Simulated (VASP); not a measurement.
A run of VASP 6.6.1 is set up as follows.

The input INCAR:

```
SYSTEM = CrSi8Mo3
  PREC = Accurate
  ENCUT = 600
  EDIFF = 1E-6
  ISMEAR = 0
  SIGMA = 0.1
  LREAL = .False.
  LASPH = .True.
  NELM = 60
  ALGO = Fast
  ISIF = 3
  LWAVE = .False.
  LCHARG = .False.
  GGA = PE
  IBRION = 2
  NSW = 100
  EDIFFG = -0.01
```

The input KPOINTS:

```
Automatic mesh
0
Gamma
  8 8 6
  0 0 0
```

File POSCAR:

```
CrSi8Mo3
1.0
    4.5096727000      0.0000000000      0.0000000000
    0.0000000000      4.5096727000      0.0000000000
    0.0000000000      0.0000000000      7.7968965000
Cr Si Mo
1 8 3
Direct
    0.0000000000      0.0000000000      0.5000000000
    0.0000000000      0.5000000000      0.6615480000
    0.0000000000      0.0000000000      0.1702970000
    0.5000000000      0.5000000000      0.1657770000
    0.5000000000      0.0000000000      0.6615480000
    0.0000000000      0.5000000000      0.3384520000
    0.0000000000      0.0000000000      0.8297030000
    0.5000000000      0.5000000000      0.8342230000
    0.5000000000      0.0000000000      0.3384520000
    0.0000000000      0.5000000000      0.0000000000
    0.5000000000      0.5000000000      0.5000000000
    0.5000000000      0.0000000000      0.0000000000
```

Potentials or basis: VASP PAW PBE potentials, release 64 (Cr_pv, Si, Mo_sv).

Command:

```console
$ cat potpaw_PBE.64/Cr_pv/POTCAR potpaw_PBE.64/Si/POTCAR potpaw_PBE.64/Mo_sv/POTCAR > POTCAR
$ mpirun -np 1 vasp_std > vasp.out
```

(1) Predict the band gap on the k mesh.

## Answers

(1) zero (bands 43 and 44 overlap by 0.77 eV).

Caveat: the relaxation stopped at its first step, so nothing moved; the run has no spin polarisation.

Run time: the PBE cell relaxation behind this (12 atoms in its input) took 22 min (wall time) on one MPI rank of virtual AMD Turin. The host was shared, so the time is rough.
